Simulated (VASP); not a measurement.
# Si5H3O in VASP: a series of runs

Si5H3O is run at these levels: revPBE+D3(BJ), PBE+D4; tasks: single point.

Program: VASP 6.6.1. These are calculated values, not measurements. Logs are shortened: lines on timing, memory, paths and dates and some standing lists are left out, and cuts for length are marked.

**1. The cell of the first run**

The cell holds a slab with vacuum, 72 atoms: a = 10.862 Å, b = 10.862 Å, c = 24.070 Å, α = 90.00°, β = 90.00°, γ = 90.00°.

**2. Single point, revPBE+D3(BJ)**

Contents of INCAR:

```
SYSTEM = Si5H3O
PREC = Accurate ; ENCUT = 520
EDIFF = 1E-6 ; ISMEAR = 0
SIGMA = 0.03 ; LREAL = Auto
LASPH = .TRUE. ; NELM = 120
ALGO = Normal ; ISIF = 2
LWAVE = .FALSE. ; LCHARG = .FALSE.
GGA = RE ; IVDW = 12
NBANDS = 158 ; GGA_COMPAT = .FALSE.
NELMDL = -8
```

Contents of KPOINTS:

```
Automatic mesh
0
G
  1 1 1
  0 0 0
```

Contents of POSCAR:

```
Si5H3O
1.0
    7.6805938572      7.6805938572      0.0000000000
   -7.6805938572      7.6805938572      0.0000000000
    0.0000000000      0.0000000000     24.0699000000
Si H O
40 24 8
Direct
    0.7043143900      0.2952736800      0.3603371500
    0.7949723000      0.7041088600      0.3602770600
    0.0449647700      0.9541014400      0.3602712200
    0.2948963400      0.2039214000      0.3602890100
    0.9535500900      0.5446692000      0.3602676200
    0.2042808800      0.7953990600      0.3603766000
    0.4537145100      0.0447174100      0.3602383900
    0.5450616700      0.4540446600      0.3603271300
    0.8699639000      0.3793740100      0.3099352900
    0.8793709300      0.8701284800      0.3102051200
    0.1292402600      0.1201766500      0.3101566700
    0.3793290600      0.3701375400      0.3103178600
    0.1203094400      0.6291894500      0.3106030600
    0.3699819700      0.8793907100      0.3099583700
    0.6202958900      0.1292163200      0.3104893000
    0.6292452300      0.6202043000      0.3102171300
    0.0002161300      0.2502327200      0.2574242200
   -0.0001632400      0.7493762400      0.2500648900
    0.2494586000     -0.0002476300      0.2497831500
    0.4997237800      0.2494889000      0.2500672400
    0.2501909200      0.5002316400      0.2576116200
    0.5001979400      0.7502022200      0.2574483600
    0.7501907000      0.0002278900      0.2575437600
    0.7494189500      0.4997910700      0.2497970800
    0.8751411900      0.1251478800      0.1994715300
    0.8747475500      0.6247344500      0.1952404600
    0.1245820200      0.8745511100      0.1952322600
    0.3747471900      0.1247495400      0.1952353600
    0.1252252400      0.3752398200      0.1994891200
    0.3751289000      0.6251353100      0.1994944600
    0.6251889100      0.8752055500      0.1994790900
    0.6245592500      0.3745851000      0.1952376700
    0.7500000000      0.2500000000      0.1416250200
    0.7500000000      0.7500000000      0.1416250200
    0.0000000000      0.0000000000      0.1416250200
    0.2500000000      0.2500000000      0.1416250200
    0.0000000000      0.5000000000      0.1416250200
    0.2500000000      0.7500000000      0.1416250200
    0.5000000000      0.0000000000      0.1416250200
    0.5000000000      0.5000000000      0.1416250200
    0.8266281900      0.3266281900      0.1038641600
    0.6733718100      0.1733718100      0.1038641600
    0.8266281900      0.8266281900      0.1038641600
    0.6733718100      0.6733718100      0.1038641600
    0.0766281900      0.0766281900      0.1038641600
    0.9233718100      0.9233718100      0.1038641600
    0.3266281900      0.3266281900      0.1038641600
    0.1733718100      0.1733718100      0.1038641600
    0.0766281900      0.5766281900      0.1038641600
    0.9233718100      0.4233718100      0.1038641600
    0.3266281900      0.8266281900      0.1038641600
    0.1733718100      0.6733718100      0.1038641600
    0.5766281900      0.0766281900      0.1038641600
    0.4233718100      0.9233718100      0.1038641600
    0.5766281900      0.5766281900      0.1038641600
    0.4233718100      0.4233718100      0.1038641600
    0.7996212700      0.3006029400      0.4440561900
    0.7986308800      0.7984724200      0.4443644500
    0.0492095700      0.0466873400      0.4447371800
    0.2983810000      0.2968937200      0.4447593400
    0.0423552700      0.5481427300      0.4457248600
    0.2996218100      0.8010321700      0.4440919500
    0.5439633300      0.0480711900      0.4453666000
    0.5495429100      0.5465688800      0.4448295200
    0.7384020500      0.2501181900      0.4254584600
    0.7489657200      0.7371008300      0.4254385000
   -0.0016961500      0.9871171800      0.4253127700
    0.2485199400      0.2362653600      0.4254522600
    0.9847422700      0.4968087700      0.4253540100
    0.2382861700      0.7505772500      0.4255552500
    0.4855185300     -0.0029000100      0.4253058100
    0.4986890400      0.4869509400      0.4254179700
```

Potentials or basis: VASP PAW PBE potentials, release 64 (Si, H, O).

Started as:

```console
$ cat potpaw_PBE.64/Si/POTCAR potpaw_PBE.64/H/POTCAR potpaw_PBE.64/O/POTCAR > POTCAR
$ mpirun -np 1 vasp_gam > vasp.out
```

OUTCAR:

```text
SYSTEM = Si5H3O
   PREC = Accurate
   ENCUT = 520
   EDIFF = 1E-6
   ISMEAR = 0
   LREAL = Auto
   LASPH = .TRUE.
   NELM = 120
   ISIF = 2
   GGA = RE
   IVDW = 12
   NELMDL = -8
 IVDW          = 12

 ion  position               nearest neighbor table
   1  0.704  0.295  0.360-  65 1.68  15 2.35   9 2.35   8 2.44
   2  0.795  0.704  0.360-  66 1.68  16 2.35  10 2.35   5 2.44
   3  0.045  0.954  0.360-  67 1.68  10 2.35  11 2.36   6 2.44
   4  0.295  0.204  0.360-  68 1.68  11 2.35  12 2.36   7 2.44
   5  0.954  0.545  0.360-  69 1.69   9 2.35  13 2.36   2 2.44
   6  0.204  0.795  0.360-  70 1.68  13 2.35  14 2.35   3 2.44
[... 32 lines left out ...]
  39  0.500  0.000  0.142-  53 1.49  54 1.49  28 2.31  31 2.37
  40  0.500  0.500  0.142-  55 1.49  56 1.49  32 2.31  30 2.37
  41  0.827  0.327  0.104-  33 1.49
  42  0.673  0.173  0.104-  33 1.49
  43  0.827  0.827  0.104-  34 1.49
  44  0.673  0.673  0.104-  34 1.49
  45  0.077  0.077  0.104-  35 1.49
  46  0.923  0.923  0.104-  35 1.49
[... 16 lines left out ...]
  63  0.544  0.048  0.445-  71 0.97
  64  0.550  0.547  0.445-  72 0.97
  65  0.738  0.250  0.425-  57 0.97   1 1.68
  66  0.749  0.737  0.425-  58 0.97   2 1.68
  67  0.998  0.987  0.425-  59 0.97   3 1.68
  68  0.249  0.236  0.425-  60 0.97   4 1.68
  69  0.985  0.497  0.425-  61 0.97   5 1.69
  70  0.238  0.751  0.426-  62 0.97   6 1.68
  71  0.486  0.997  0.425-  63 0.97   7 1.69
  72  0.499  0.487  0.425-  64 0.97   8 1.68

  LATTYP: Found a simple tetragonal cell.
 ALAT       =    10.8619999999
 C/A-ratio  =     2.2159731173

  Lattice vectors:

 A1 = (   7.6805938572,   7.6805938572,   0.0000000000)
 A2 = (  -7.6805938572,   7.6805938572,   0.0000000000)
 A3 = (   0.0000000000,   0.0000000000,  24.0699000000)

Analysis of symmetry for initial positions (statically):
=====================================================================
 Subroutine PRICEL returns:
 Original cell was already a primitive cell.

 Routine SETGRP: Setting up the symmetry group for a
 simple tetragonal supercell.

 Subroutine GETGRP returns: Found  1 space group operations
 (whereof  1 operations were pure point group operations)
 out of a pool of 16 trial point group operations.

The static configuration has the point symmetry C_1 .

Analysis of symmetry for dynamics (positions and initial velocities):
=====================================================================
 Subroutine PRICEL returns:
 Original cell was already a primitive cell.

 Routine SETGRP: Setting up the symmetry group for a
 simple tetragonal supercell.

 Subroutine GETGRP returns: Found  1 space group operations
 (whereof  1 operations were pure point group operations)
 out of a pool of 16 trial point group operations.

The dynamic configuration has the point symmetry C_1 .

 Subroutine INISYM returns: Found  1 space group operations
 (whereof  1 operations are pure point group operations),
 and found     1 'primitive' translations

----------------------------------------------------------------------------------------

                                     Primitive cell

  volume of cell :    2839.8401

  direct lattice vectors                    reciprocal lattice vectors
     7.680593857  7.680593857  0.000000000     0.065099133  0.065099133  0.000000000
    -7.680593857  7.680593857  0.000000000    -0.065099133  0.065099133  0.000000000
     0.000000000  0.000000000 24.069900000     0.000000000  0.000000000  0.041545665

  length of vectors
    10.862000000 10.862000000 24.069900000     0.092064077  0.092064077  0.041545665

  position of ions in fractional coordinates (direct lattice)
     0.704314390  0.295273680  0.360337150
     0.794972300  0.704108860  0.360277060
     0.044964770  0.954101440  0.360271220
     0.294896340  0.203921400  0.360289010
     0.953550090  0.544669200  0.360267620
     0.204280880  0.795399060  0.360376600
[... 64 lines left out ...]
     0.485518530  0.997099990  0.425305810
     0.498689040  0.486950940  0.425417970

  ion indices of the primitive-cell ions
   primitive index   ion index
                 1           1
                 2           2
                 3           3
                 4           4
                 5           5
                 6           6
[... 64 lines left out ...]
                71          71
                72          72

----------------------------------------------------------------------------------------

 KPOINTS: Automatic mesh

Automatic generation of k-mesh.
 Grid dimensions read from file:
 generate k-points for:    1    1    1

 Generating k-lattice:

  Cartesian coordinates                     Fractional coordinates (reciprocal lattice)
     0.065099133  0.065099133  0.000000000     1.000000000  0.000000000  0.000000000
    -0.065099133  0.065099133  0.000000000     0.000000000  1.000000000  0.000000000
     0.000000000  0.000000000  0.041545665     0.000000000  0.000000000  1.000000000

  Length of vectors
     0.092064077  0.092064077  0.041545665

  Shift w.r.t. Gamma in fractional coordinates (k-lattice)
     0.000000000  0.000000000  0.000000000

 Subroutine IBZKPT returns following result:
 ===========================================

 Found      1 irreducible k-points:

 Following reciprocal coordinates:
            Coordinates               Weight
  0.000000  0.000000  0.000000      1.000000
   k-points           NKPTS =      1   k-points in BZ     NKDIM =      1   number of bands    NBANDS=    158
   number of dos      NEDOS =    301   number of ions     NIONS =     72
   total plane-waves  NPLWV = ******
   dimension x,y,z NGX =    84 NGY =   84 NGZ =  180
   dimension x,y,z NGXF=   168 NGYF=  168 NGZF=  360
   ions per type =              40  24   8
   NGX,Y,Z   is equivalent  to a cutoff of  12.86, 12.86, 12.43 a.u.
   NGXF,Y,Z  is equivalent  to a cutoff of  25.71, 25.71, 24.86 a.u.
 SYSTEM =  Si5H3O
   PREC   = accura    normal or accurate (medium, high low for compatibility)
   ISTART =      0    job   : 0-new  1-cont  2-samecut
   ICHARG =      2    charge: 1-file 2-atom 10-const
   ISPIN  =      1    spin polarized calculation?
   LNONCOLLINEAR =      F non collinear calculations
   LSORBIT =      F    spin-orbit coupling
   LASPH  =      T    aspherical Exc in radial PAW
   ENCUT  =  520.0 eV  38.22 Ry    6.18 a.u.  20.20 20.20 44.75*2*pi/ulx,y,z
   NELM   =    120;   NELMIN=  2; NELMDL= -8     # of ELM steps
   EDIFF  = 0.1E-05   stopping-criterion for ELM
   LREAL  =      T    real-space projection
   EDIFFG = 0.1E-04   stopping-criterion for IOM
   NSW    =      0    number of steps for IOM
   IBRION =     -1    ionic relax: 0-MD 1-quasi-New 2-CG
   NFREE  =      0    steps in history (QN), initial steepest desc. (CG)
   ISIF   =      2    stress and relaxation
   ISYM   =      2    0-nonsym 1-usesym 2-fastsym
   POTIM  = 0.5000    time-step for ionic-motion
   TEBEG  =    0.0;   TEEND  =   0.0 temperature during run
   PSTRESS=    0.0 pullay stress
   NELECT =     232.0000    total number of electrons
   NUPDOWN=      -1.0000    fix difference up-down
   EMIN   =  10.00;   EMAX   =-10.00  energy-range for DOS
   EFERMI =   0.00;   METHOD = LEGACY
   ISMEAR =     0;   SIGMA  =   0.03  broadening in eV -4-tet -1-fermi 0-gaus
   EFERMI_NEDOS =   21; number of points for ismear=-14 and -15
   IALGO  =     38    algorithm
   IMIX   =      4    mixing-type and parameters
     AMIX     =   0.40;   BMIX     =  1.00
     AMIX_MAG =   1.60;   BMIX_MAG =  1.00
  volume/ion in A,a.u.               =      39.44       266.17
  Fermi-wavevector in a.u.,A,eV,Ry     =   0.710351  1.342368  6.865476  0.504598
  Thomas-Fermi vector in A             =   1.797175
   LORBIT       =      0    0 simple, 1 ext, 2 COOP (PROOUT), +10 PAW based schemes
   GGA     = RE    functional components
   LHFCALC =     F    Hartree Fock is set to
   AEXX    =    0.0000 exact exchange contribution
   IVDW    =    12    specifies the selected vdW correction
   LEPSILON=     F    determine dielectric tensor
   LRPA    =     F    only Hartree local field effects (RPA)
 non-spin polarized calculation
 Gauss-broadening in eV      SIGMA  =   0.03
  energy-cutoff  :      520.00
  volume of cell :     2839.84
 maximum number of plane-waves:     38237
 NGX is ok and might be reduce to    84
   NGX = 41   NGY = 41   NGZ = 89

 number of electron     231.9999984 magnetization

 Free energy of the ion-electron system (eV)
  ---------------------------------------------------
  ext. energy  EPLUGINS =         0.00000000
  ---------------------------------------------------
  free energy    TOTEN  =      -346.15186448 eV

  energy without entropy =     -346.15186448  energy(sigma->0) =     -346.15186448

 E-fermi :  -1.6953     XC(G=0):  -3.7462

 val. band max:       -1.8332502942   @ k =   0.0000   0.0000   0.0000
 cond. band min:      -0.4465230731   @ k =   0.0000   0.0000   0.0000
 fundamental gap:      1.3867272211
 Fermi energy:        -1.6953131166

 k-point     1 :       0.0000    0.0000    0.0000
  band No.  band energies     occupation
      1     -21.9277      2.00000
      2     -21.9075      2.00000
      3     -21.8937      2.00000
      4     -21.8877      2.00000
      5     -21.8771      2.00000
      6     -21.8724      2.00000
[... 120 lines left out ...]
    127       0.8679      0.00000
    128       1.1921      0.00000
 [bands above 128 left out]

------------------------ aborting loop because EDIFF is reached ----------------------------------------

 Edisp (eV)  -21.17436

 E6    (eV) :    -6.8073

 E8    (eV) :   -14.3670

  FORCE on cell =-STRESS in cart. coord.  units (eV):
  Direction    XX          YY          ZZ          XY          YZ          ZX
  --------------------------------------------------------------------------------------
  -------------------------------------------------------------------------------------
  Total      -7.39896    19.21328    -1.92445    -0.00085     0.35909     0.01201
  in kB      -4.17434    10.83972    -1.08573    -0.00048     0.20259     0.00677
  external pressure =        1.86 kB  Pullay stress =        0.00 kB

 VOLUME and BASIS-vectors are now :
 -----------------------------------------------------------------------------
  energy-cutoff  :      520.00
  volume of cell :     2839.84
      direct lattice vectors                 reciprocal lattice vectors
     7.680593857  7.680593857  0.000000000     0.065099133  0.065099133  0.000000000
    -7.680593857  7.680593857  0.000000000    -0.065099133  0.065099133  0.000000000
     0.000000000  0.000000000 24.069900000     0.000000000  0.000000000  0.041545665

 POSITION                                       TOTAL-FORCE (eV/Angst)
 -----------------------------------------------------------------------------------
      3.14168      7.67743      8.67328        -0.056026     -0.008222     -0.193246
      0.69789     11.51383      8.67183         0.055821     -0.006398     -0.182572
     -6.98271      7.67342      8.67169         0.056625     -0.008326     -0.189946
      0.69874      3.83122      8.67212         0.058865     -0.001861     -0.183908
      3.14045     11.50721      8.67161        -0.055823     -0.000744     -0.182461
     -4.54014      7.67814      8.67423        -0.057393     -0.007614     -0.190278
[... 64 lines left out ...]
     -3.92925     11.38739     10.23707         0.042793     -0.049908      0.104104
      0.09016      7.57030     10.23977        -0.046928     -0.052495      0.113019
 -----------------------------------------------------------------------------------
    total drift:                                0.002655      0.024303     -0.036309

  FREE ENERGIE OF THE ION-ELECTRON SYSTEM (eV)
  ---------------------------------------------------
  free  energy   TOTEN  =      -367.3262234611 eV

  energy  without entropy=     -367.3262234611  energy(sigma->0) =     -367.32622346
```

Wall time 40 min (1 thread of Intel Xeon 8259CL, shared host); peak memory 2 GiB.

Results:

```yaml
Free_energy: -367.3262 eV
Largest_force: 0.315 eV/Å
Band_gap_on_the_k_mesh: 1.39 eV
Dispersion_energy_per_atom: -0.294 eV
```

Forces on the atoms (eV/Å):
```
Si  -0.056 -0.008 -0.193
Si   0.056 -0.006 -0.183
Si   0.057 -0.008 -0.190
Si   0.059 -0.002 -0.184
Si  -0.056 -0.001 -0.182
Si  -0.057 -0.008 -0.190
Si  -0.052 -0.002 -0.181
Si   0.057 -0.006 -0.187
Si  -0.010 -0.003 -0.047
Si   0.011 -0.002 -0.051
Si   0.009 -0.002 -0.047
Si   0.012 -0.003 -0.052
Si  -0.012 -0.003 -0.053
Si  -0.010 -0.003 -0.045
Si  -0.012 -0.002 -0.052
Si   0.010 -0.002 -0.047
Si   0.000 -0.002  0.000
Si   0.001  0.000 -0.012
Si   0.000  0.000 -0.011
Si   0.001  0.000 -0.013
Si   0.000  0.000 -0.002
Si   0.000 -0.001  0.000
Si   0.000 -0.001  0.000
Si   0.000  0.000 -0.010
Si   0.000 -0.001  0.019
Si   0.000  0.003  0.050
Si  -0.001  0.000  0.050
Si   0.000  0.003  0.050
Si   0.000  0.001  0.019
Si   0.000 -0.002  0.018
Si   0.000 -0.001  0.019
Si   0.001  0.000  0.050
Si   0.208 -0.004 -0.056
Si  -0.209  0.010 -0.055
Si  -0.208 -0.014 -0.056
Si  -0.211  0.011 -0.056
Si   0.210  0.001 -0.056
Si   0.212 -0.004 -0.057
Si   0.209  0.001 -0.057
Si  -0.212 -0.014 -0.056
H    0.064 -0.300  0.055
H    0.075  0.301  0.053
H   -0.066 -0.301  0.053
H   -0.072  0.300  0.055
H   -0.062 -0.300  0.057
H   -0.076  0.301  0.052
H   -0.066 -0.301  0.053
H   -0.074  0.300  0.055
H    0.064 -0.301  0.054
H    0.075  0.300  0.054
H    0.065 -0.300  0.055
H    0.075  0.301  0.053
H    0.065 -0.301  0.054
H    0.074  0.300  0.054
H   -0.063 -0.300  0.057
H   -0.076  0.301  0.052
H    0.011  0.060  0.045
H   -0.010  0.061  0.044
H   -0.010  0.058  0.047
H   -0.009  0.058  0.039
H    0.007  0.053  0.041
H    0.011  0.059  0.044
H    0.008  0.060  0.045
H   -0.010  0.062  0.047
O    0.043 -0.053  0.116
O   -0.043 -0.049  0.107
O   -0.045 -0.048  0.114
O   -0.049 -0.048  0.115
O    0.049 -0.040  0.110
O    0.046 -0.054  0.112
O    0.043 -0.050  0.104
O   -0.047 -0.052  0.113
```

Caveat: the k points lie up to 0.58 Å⁻¹ apart; the PAW data sets were made with another functional, which shifts forces and pressure a little.

[end of part 1 of 2]
